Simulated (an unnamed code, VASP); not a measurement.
Ge: VASP beside the unnamed code

INCAR

```
SYSTEM = Ge
PREC = Accurate
ENCUT = 520
EDIFF = 1E-7
ISMEAR = 0
SIGMA = 0.15
LREAL = .FALSE.
LASPH = .TRUE.
NELM = 80
ALGO = Normal
ISIF = 2
LWAVE = .FALSE.
LCHARG = .FALSE.
NBANDS = 21
```

File KPOINTS:

```
regular mesh
0
G
  14 14 14
  0 0 0
```

File POSCAR:

```
Ge
1.0
    0.0000000000      2.8434572514      2.7452228512
    2.8434572514      0.0000000000      2.7452228512
    2.8434572514      2.8434572514      0.0000000000
Ge
2
Direct
    0.5087522293      0.4912477707      0.4912477707
    0.7412477707      0.7587522293      0.7587522293
```

Input for the unnamed code:

```yaml
crystal:
  lattice:
    - [0.0, 2.8434572514, 2.7452228512]
    - [2.8434572514, 0.0, 2.7452228512]
    - [2.8434572514, 2.8434572514, 0.0]
  atoms:
    - { symbol: Ge, position: [0.5087522293, 0.4912477707, 0.4912477707] }
    - { symbol: Ge, position: [0.7412477707, 0.7587522293, 0.7587522293] }
basis:
  ecutwfc: 420
kpoints:
  mp_grid: { grid: [14, 14, 14] }
hamiltonian:
  xc: lda
  pseudopotentials: { kind: paw, paw: { folder: soft_1 } }
scf:
  occupations: { method: gaussian, width: 0.15 }
output:
  forces: true
  stress: true
  eigenvalues: true
```

Change from the starting cell: mode 4 frozen in at -0.049 Å, strain +e along z and -e/2 along x and y -0.0233.

Alike in both runs: task single point; functional LDA; k mesh 14 × 14 × 14; occupations gaussian, width 0.15 eV; no spin polarisation.

```csv
,VASP,unnamed code
version,VASP 6.6.1,unnamed code
potentials or method,"VASP PAW LDA potentials, release 64 (Ge_d), cutoff 520 eV","scalar-relativistic, plane waves, PAW"
valence electrons in the cell,28,28
```

```csv
,VASP,unnamed code,unnamed code less VASP
gap on the k mesh at the Fermi level (eV),none,none,-
pressure (GPa),0.5,0.4,-0.13
"traceless stress, the component that is largest in VASP (GPa)",-3.17,-3.13,+0.044
rms of the force components (eV/Å),0.643,0.638,-0.0053
```

LDA's correlation is that of Perdew and Zunger in VASP and of Perdew and Wang (1992) in the unnamed code. Atom by atom the forces differ by 0.005 eV/Å (rms over components). A gap of «none» marks a metal or a gap that the smearing closes.

Time and hardware:

|  | VASP | unnamed code |
| --- | --- | --- |
| wall time | not given | 9.7 s |
| run on | 1 core | 1 thread |
| processor | Intel Xeon 6975P-C | AMD EPYC 9R45 (Zen 5) |
| launch command | `mpirun -np 1 vasp_std > vasp.out` | `dft run input.yaml --threads 1 --pin off --max-ram 2048MiB --backend cpu --events-out ev --progress --plain --runs-dir out` |

Each run was timed once on a shared host, so it is rough. A time includes anything else that the run computed. The unnamed code was a development build. These times show the scale of the cost.
